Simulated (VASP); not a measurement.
Here is a VASP 6.6.1 calculation.

INCAR

```
SYSTEM = V
PREC = Accurate
ENCUT = 500
EDIFF = 1E-6
ISMEAR = -1
SIGMA = 0.1
LREAL = .FALSE.
LASPH = .TRUE.
NELM = 120
ALGO = Normal
ISIF = 2
LWAVE = .FALSE.
LCHARG = .TRUE.
GGA = PE
LELF = .TRUE.
LVHAR = .TRUE.
NBANDS = 12
GGA_COMPAT = .FALSE.
```

KPOINTS

```
Automatic mesh
0
G
  18 18 18
  0 0 0
```

POSCAR

```
V
1.0
   -1.4996843040      1.4996843040      1.4996843040
    1.4996843040     -1.4996843040      1.4996843040
    1.4996843040      1.4996843040     -1.4996843040
V
1
Direct
    0.0000000000      0.0000000000      0.0000000000
```

Potentials or basis: VASP PAW PBE potentials, release 64 (V_sv).

Command:

```bash
$ cat potpaw_PBE.64/V_sv/POTCAR > POTCAR
$ mpirun -np 1 vasp_std > vasp.out
```

Problem. Estimate the band gap on the k mesh.

Solution. Zero (an odd number of electrons rules out a gap without spin polarisation).

Problem. What does it give for the pressure?

Solution. -0.1 GPa.

Timing: the PBE single point behind this needed 26 s of wall time on one MPI rank of Intel Xeon 8481C. The host was shared with other jobs, which can slow a run.
